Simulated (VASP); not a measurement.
# GaAs (F-43m) in VASP: vibrations by perturbation theory with PBEsol

Aim: the vibrations by perturbation theory of GaAs with PBEsol.

Program: VASP 6.6.1. These are calculated values, not measurements. Logs are shortened: lines on timing, memory, paths and dates and some standing lists are left out, and cuts for length are marked.

### 1 The cell of the first run

The structure is cubic, space group F-43m (No. 216). The conventional cell has a = 5.687 Å, b = 5.687 Å, c = 5.687 Å, α = 90.00°, β = 90.00°, γ = 90.00°. Ga (site symmetry -43m) has 4 As at 2.46 Å within 3.3 Å. Within 3.3 Å of As (site symmetry -43m) lie 4 Ga at 2.46 Å.

### 2 Vibrations by perturbation theory, PBEsol

Input file INCAR:

```
PREC     = Accurate       # precision mode
ENCUT    = 510            # plane-wave cutoff, eV
EDIFF    = 1E-8           # SCF threshold, eV
ISMEAR   = 0              # smearing method
SIGMA    = 0.01           # smearing width, eV
LREAL    = False          # projectors in reciprocal space
LASPH    = True           # aspherical terms in the spheres
NELM     = 120            # most SCF steps
ALGO     = Normal         # electronic algorithm
ISIF     = 2              # what is computed and relaxed
LWAVE    = False          # write WAVECAR
LCHARG   = False          # write CHGCAR
GGA      = PS             # functional
IBRION   = 8              # ionic algorithm
NSW      = 1              # ionic steps
LEPSILON = True           # dielectric tensor by DFPT
GGA_COMPAT= False
```

Input file KPOINTS:

```
Automatic mesh
0
Gamma
  12 12 12
```

Input file POSCAR:

```
GaAs
1.0
    0.0000000000      2.8436945554      2.8436945554
    2.8436945554      0.0000000000      2.8436945554
    2.8436945554      2.8436945554      0.0000000000
Ga As
1 1
Direct
    0.0000000000      0.0000000000      0.0000000000
    0.7500000000      0.7500000000      0.7500000000
```

Potentials or basis: VASP PAW PBE potentials, release 64 (Ga_d, As_d).

Command:

```console
$ cat potpaw_PBE.64/Ga_d/POTCAR potpaw_PBE.64/As_d/POTCAR > POTCAR
$ mpirun -np 1 vasp_std > vasp.out
```

OUTCAR:

```text
PREC = Accurate
   ENCUT = 510
   EDIFF = 1E-8
   ISMEAR = 0
   LREAL = False
   LASPH = True
   NELM = 120
   ISIF = 2
   GGA = PS
   IBRION = 8
   NSW = 1
   LEPSILON = True

 ion  position               nearest neighbor table
   1  0.000  0.000  0.000-   2 2.46   2 2.46   2 2.46   2 2.46
   2  0.750  0.750  0.750-   1 2.46   1 2.46   1 2.46   1 2.46

  LATTYP: Found a face centered cubic cell.
 ALAT       =     5.6873891108

  Lattice vectors:

 A1 = (   0.0000000000,   2.8436945554,   2.8436945554)
 A2 = (   2.8436945554,   0.0000000000,   2.8436945554)
 A3 = (   2.8436945554,   2.8436945554,   0.0000000000)

Analysis of symmetry for initial positions (statically):
=====================================================================
 Subroutine PRICEL returns:
 Original cell was already a primitive cell.

 Routine SETGRP: Setting up the symmetry group for a
 face centered cubic supercell.

 Subroutine GETGRP returns: Found 24 space group operations
 (whereof 24 operations were pure point group operations)
 out of a pool of 48 trial point group operations.

The static configuration has the point symmetry T_d .

Analysis of symmetry for dynamics (positions and initial velocities):
=====================================================================
 Subroutine PRICEL returns:
 Original cell was already a primitive cell.

 Routine SETGRP: Setting up the symmetry group for a
 face centered cubic supercell.

 Subroutine GETGRP returns: Found 24 space group operations
 (whereof 24 operations were pure point group operations)
 out of a pool of 48 trial point group operations.

The dynamic configuration has the point symmetry T_d .

 Subroutine INISYM returns: Found 24 space group operations
 (whereof 24 operations are pure point group operations),
 and found     1 'primitive' translations

----------------------------------------------------------------------------------------

                                     Primitive cell

  volume of cell :      45.9916

  direct lattice vectors                    reciprocal lattice vectors
     0.000000000  2.843694555  2.843694555    -0.175827604  0.175827604  0.175827604
     2.843694555  0.000000000  2.843694555     0.175827604 -0.175827604  0.175827604
     2.843694555  2.843694555  0.000000000     0.175827604  0.175827604 -0.175827604

  length of vectors
     4.021591407  4.021591407  4.021591407     0.304542343  0.304542343  0.304542343

  position of ions in fractional coordinates (direct lattice)
     0.000000000  0.000000000  0.000000000
     0.750000000  0.750000000  0.750000000

  ion indices of the primitive-cell ions
   primitive index   ion index
                 1           1
                 2           2

----------------------------------------------------------------------------------------

 KPOINTS: Automatic mesh

Automatic generation of k-mesh.
 Grid dimensions read from file:
 generate k-points for:   12   12   12

 Generating k-lattice:

  Cartesian coordinates                     Fractional coordinates (reciprocal lattice)
    -0.014652300  0.014652300  0.014652300     0.083333333  0.000000000  0.000000000
     0.014652300 -0.014652300  0.014652300     0.000000000  0.083333333  0.000000000
     0.014652300  0.014652300 -0.014652300     0.000000000  0.000000000  0.083333333
[... 652 lines left out ...]
  ---------------------------------------------------
  free energy    TOTEN  =        -4.08621859 eV

  energy without entropy =       -4.08621859

------------------------ aborting loop because EDIFF is reached ----------------------------------------

--------------------------------------- Ionic step        2  -------------------------------------------

------------------------ aborting loop because EDIFF is reached ----------------------------------------

--------------------------------------- Ionic step        3  -------------------------------------------

------------------------ aborting loop because EDIFF is reached ----------------------------------------

 PIEZOELECTRIC TENSOR FIELD DIRECTION 3  (e Angst)
 -----------------------------------------------------------------------------
    -0.00095  3.28981  0.00000           (  0.00000  0.00617  0.00000)
     3.28981 -0.00095  0.00000           (  0.00617  0.00000  0.00000)
     0.00000  0.00000 -0.00049           (  0.00000  0.00000 -0.00000)

 PIEZOELECTRIC TENSOR FIELD DIRECTION 3  (C/m^2)
 -----------------------------------------------------------------------------
    -0.00033  1.14605  0.00000
     1.14605 -0.00033  0.00000
     0.00000  0.00000 -0.00017

--------------------------------------- Ionic step        4  -------------------------------------------

------------------------ aborting loop because EDIFF is reached ----------------------------------------

[... ionic steps 5 to 6 ...]

--------------------------------------- Ionic step        7  -------------------------------------------

 Free energy of the ion-electron system (eV)
  ---------------------------------------------------
  ---------------------------------------------------
  free energy    TOTEN  =        -0.11689485 eV

  energy without entropy =       -0.11689485

------------------------ aborting loop because EDIFF is reached ----------------------------------------

 INTERNAL STRAIN TENSOR  FOR ION    2  DIRECTION 1   (eV/Angst):
 -----------------------------------------------------------------------------
    -0.00496  0.00000  0.00000
     0.00000  0.00415  5.73221
     0.00000  5.73221  0.00415

 MACROSCOPIC STATIC DIELECTRIC TENSOR (including local field effects in DFT)
 ------------------------------------------------------
          32.037166     0.000000     0.000000
           0.000000    32.037166     0.000000
           0.000000    -0.000000    32.037166
 ------------------------------------------------------

 PIEZOELECTRIC TENSOR (including local field effects)  for field in x, y, z        (e  Angst)
          XX          YY          ZZ          XY          YZ          ZX
  --------------------------------------------------------------------------------
  x     0.00000    -0.00000     0.00000     0.00000     3.29649     0.00000
  y     0.00000     0.00000     0.00000     0.00000     0.00000     3.29649
  z     0.00000     0.00000    -0.00000     3.29649     0.00000     0.00000

 PIEZOELECTRIC TENSOR (including local field effects)  for field in x, y, z        (C/m^2)
          XX          YY          ZZ          XY          YZ          ZX
  --------------------------------------------------------------------------------
  x     0.00000    -0.00000     0.00000     0.00000     1.14838     0.00000
  y     0.00000     0.00000     0.00000     0.00000     0.00000     1.14838
  z     0.00000     0.00000    -0.00000     1.14838     0.00000     0.00000

 BORN EFFECTIVE CHARGES (including local field effects) (in |e|, cummulative output)
 ---------------------------------------------------------------------------------
 ion    1
    1     2.21888     0.00000    -0.00000
    2     0.00000     2.21888     0.00000
    3     0.00000     0.00000     2.21888
 ion    2
    1    -2.21888     0.00000     0.00000
    2     0.00000    -2.21888     0.00000
    3    -0.00000    -0.00000    -2.21888

 INTERNAL STRAIN TENSOR FOR ION    2 for displacements in x,y,z  (eV/Angst):
          X           Y           Z          XY          YZ          ZX
  --------------------------------------------------------------------------------
  x    -0.00000    -0.00000    -0.00000     0.00000     5.73221     0.00000
  y    -0.00000    -0.00000    -0.00000     0.00000     0.00000     5.73221
  z    -0.00000    -0.00000    -0.00000     5.73221     0.00000     0.00000

 SECOND DERIVATIVES (NOT SYMMETRIZED)
 ------------------------------------
               1X          1Y          1Z          2X          2Y          2Z
  1X    -8.737783    0.000000    0.000000    8.737783    0.000000    0.000000
  1Y     0.000000   -8.737783    0.000000    0.000000    8.737783    0.000000
  1Z     0.000000    0.000000   -8.737783    0.000000    0.000000    8.737783
  2X     8.802529    0.000000    0.000000   -8.802529    0.000000    0.000000
  2Y     0.000000    8.802529    0.000000    0.000000   -8.802529    0.000000
  2Z     0.000000    0.000000    8.802529    0.000000    0.000000   -8.802529

 Eigenvectors and eigenvalues of the dynamical matrix
 ----------------------------------------------------

   1 f  =    7.703451 THz    48.402208 2PiTHz  256.959457 cm-1    31.858898 meV
             X         Y         Z           dx          dy          dz
      0.000000  0.000000  0.000000    -0.718420    0.000000    0.000000
      4.265542  4.265542  4.265542     0.695609   -0.000000    0.000000
[... 21 lines left out ...]
   6 f/i=    0.014210 THz     0.089287 2PiTHz    0.474011 cm-1     0.058770 meV
             X         Y         Z           dx          dy          dz
      0.000000  0.000000  0.000000    -0.345029    0.587340    0.140923
      4.265542  4.265542  4.265542    -0.356343    0.606601    0.145544

--------------------------------------------------------------------------------------------------------

 MACROSCOPIC STATIC DIELECTRIC TENSOR IONIC CONTRIBUTION
 ------------------------------------------------------
           2.208737    -0.000000     0.000000
          -0.000000     2.208737     0.000000
           0.000000    -0.000000     2.208737
 ------------------------------------------------------

 ELASTIC MODULI CONTR FROM IONIC RELAXATION (kBar)
 Direction    XX          YY          ZZ          XY          YZ          ZX
 --------------------------------------------------------------------------------
 XX          -0.0000     -0.0000     -0.0000      0.0000      0.0000      0.0000
 YY          -0.0000     -0.0000     -0.0000      0.0000      0.0000      0.0000
 ZZ          -0.0000     -0.0000     -0.0000      0.0000      0.0000      0.0000
 XY           0.0000      0.0000      0.0000   -128.8020     -0.0000     -0.0000
 YZ           0.0000      0.0000      0.0000     -0.0000   -128.8020      0.0000
 ZX           0.0000      0.0000      0.0000      0.0000      0.0000   -128.8020
 --------------------------------------------------------------------------------

 PIEZOELECTRIC TENSOR IONIC CONTR  for field in x, y, z        (C/m^2)
          XX          YY          ZZ          XY          YZ          ZX
  --------------------------------------------------------------------------------
  x     0.00000     0.00000     0.00000    -0.00000    -0.50189     0.00000
  y     0.00000     0.00000     0.00000     0.00000     0.00000    -0.50189
  z     0.00000     0.00000     0.00000    -0.50189    -0.00000    -0.00000
```

It took 48 min on 1 thread of Intel Xeon Platinum 8375C at 2.90GHz (Ice Lake), shared host; peak memory 0.62 GiB.

What came out:

* Electronic dielectric tensor (diagonal): 32.04
* Born charges (mean of the diagonal): Ga +2.22; As -2.22 e
* Highest phonon frequency at Γ, LO-TO splitting left out: 257 cm⁻¹

Phonon frequencies in cm⁻¹ (negative: imaginary):
```csv
q point,frequencies
"(0.000, 0.000, 0.000)",0 0 0 257 257 257
```

Electronic dielectric tensor:
```
32.04  0.00  0.00
 0.00 32.04  0.00
 0.00  0.00 32.04
```

Born effective charge tensors (e):
atom 1, Ga
```
2.22 0.00 0.00
0.00 2.22 0.00
0.00 0.00 2.22
```
atom 2, As
```
-2.22  0.00  0.00
 0.00 -2.22  0.00
 0.00  0.00 -2.22
```
